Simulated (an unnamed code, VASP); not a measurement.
# One calculation of Al3H2, two programs

File INCAR:

```
PREC     = Accurate       # precision mode
ENCUT    = 600            # plane-wave cutoff, eV
EDIFF    = 1E-6           # SCF threshold, eV
ISMEAR   = 0              # smearing method
SIGMA    = 0.1            # smearing width, eV
LREAL    = False          # projectors in reciprocal space
LASPH    = True           # aspherical terms in the spheres
NELM     = 60             # most SCF steps
ALGO     = Normal         # electronic algorithm
ISIF     = 3              # what is computed and relaxed
LWAVE    = False          # write WAVECAR
LCHARG   = False          # write CHGCAR
GGA      = PE             # functional
IBRION   = 2              # ionic algorithm
NSW      = 100            # ionic steps
EDIFFG   = -0.01          # ionic threshold
```

The input KPOINTS:

```
Automatic mesh
0
Gamma
  12 12 6
```

POSCAR

```
Al3H2
1.0
    3.0799809750      0.0000000000      0.0000000000
   -1.5399904875      2.6673417675      0.0000000000
    0.0000000000      0.0000000000      7.0535796367
Al H
3 2
Direct
    0.3333333333      0.6666666667      0.2990755648
    0.6666666667      0.3333333333      0.7009244352
    0.0000000000      0.0000000000      0.0000000000
    0.3333333333      0.6666666667      0.5935473671
    0.6666666667      0.3333333333      0.4064526329
```

Input for the unnamed code:

```yaml
crystal:
  lattice:
    - [3.079980975, 0.0, 0.0]
    - [-1.5399904875, 2.6673417675, 0.0]
    - [0.0, 0.0, 7.0535796367]
  atoms:
    - { symbol: Al, position: [0.3333333333, 0.6666666667, 0.2990755648] }
    - { symbol: Al, position: [0.6666666667, 0.3333333333, 0.7009244352] }
    - { symbol: Al, position: [0.0, 0.0, 0.0] }
    - { symbol: H, position: [0.3333333333, 0.6666666667, 0.5935473671] }
    - { symbol: H, position: [0.6666666667, 0.3333333333, 0.4064526329] }
basis:
  ecutwfc: 420
kpoints:
  mp_grid: { grid: [12, 12, 6] }
hamiltonian:
  xc: pbe
scf:
  occupations: { method: gaussian, width: 0.1 }
output:
  forces: true
  stress: true
  eigenvalues: true
relax:
  adjacent_minimum: "off"
  f_tol: 0.01
  max_steps: 80
  cell: { stress_tol: 0.05 }
```

Alike in both runs: task relaxation of cell and atoms; functional PBE; k mesh 12 × 12 × 6; occupations gaussian, width 0.1 eV; no spin polarisation.

```csv
,VASP,unnamed code
version,VASP 6.6.1,unnamed code
potentials or method,"VASP PAW PBE potentials, release 64 (Al, H)","scalar-relativistic, plane waves, PAW"
plane-wave cutoff (eV),600,420
valence electrons in the cell,11,11
```

VASP gave:

* gap on the k mesh at the Fermi level, each at its own relaxed structure (eV): none
* relaxed volume (Å³/atom): 11.56
* relaxed length of the cell vector where the two differ most in proportion (Å): 3.059

Question: Which values does the unnamed code return?

Answer: gap on the k mesh at the Fermi level, each at its own relaxed structure (eV): none; relaxed volume (Å³/atom): 11.58; relaxed length of the cell vector where the two differ most in proportion (Å): 3.061.

A gap of «none» marks a metal or a gap that the smearing closes.

Noted on VASP's run: too few bands were computed for a metal, which touches its energy and stress.

Cost of the runs:

|  | unnamed code | VASP |
| --- | --- | --- |
| wall time | 14 s | not given |
| run on | 1 thread | 1 core |
| processor | AMD EPYC 7R43 (Zen 3) | Intel Xeon Platinum 8375C (Ice Lake) |
| launch command | `dft run input.yaml --threads 1 --pin off --max-ram 2560MiB --backend cpu --events-out ev --progress --plain --runs-dir out` | `mpirun -np 1 vasp_std > vasp.out` |

Each time is that of a single run on a shared host, so it is rough. The unnamed code's time covers its whole relaxation, of 5 steps. The unnamed code was a development build. These times show the scale of the cost.
